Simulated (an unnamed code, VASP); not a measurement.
**Two plane-wave programs on Y2Be2Pb**

```
CELL_PARAMETERS angstrom
5.34994 0.00000 0.00000
0.00000 5.34994 0.00000
0.00000 0.00000 3.97596
ATOMIC_POSITIONS crystal
Y 0.00000 0.50000 0.50000
Y 0.50000 0.00000 0.50000
Be 0.50000 0.50000 0.25265
Be 0.50000 0.50000 0.74735
Pb 0.00000 0.00000 0.00000
```

Change from the starting cell: species swapped into the CeMg2Si2 type (P4/mmm, No. 123).

Alike in both runs: functional PBE; k mesh 8 × 8 × 10; occupations gaussian, width 0.1 eV; no spin polarisation.

The unnamed code relaxed the structure, and its values are those at the end. VASP's run is a single point on that final structure, the one shown.

|  | VASP | unnamed code |
| --- | --- | --- |
| version | VASP 6.6.1 | unnamed code |
| potentials or method | VASP PAW PBE potentials, release 64 (Y_sv, Be, Pb_d) | scalar-relativistic, plane waves, PAW |
| plane-wave cutoff (eV) | 520 | 420 |
| valence electrons in the cell | 40 | 40 |

|  | VASP | unnamed code | unnamed code less VASP |
| --- | --- | --- | --- |
| gap on the k mesh at the Fermi level (eV) | none | none | - |
| pressure (GPa) | 0.0 | 0.0 | +0.04 |

A gap of «none» marks a metal or a gap that the smearing closes.

Neither program's run includes spin-orbit coupling.

Time and hardware:

- unnamed code: 32 s of wall time on 1 thread of an Intel Xeon 6975P-C (Granite Rapids), started by `dft run input.yaml --threads 1 --pin off --max-ram 2560MiB --backend cpu --events-out ev --progress --plain --runs-dir out`.

Each run was timed once on a shared host, so it is rough. The unnamed code's time covers its whole relaxation, of 4 steps. The unnamed code was a development build. These times show the scale of the cost.
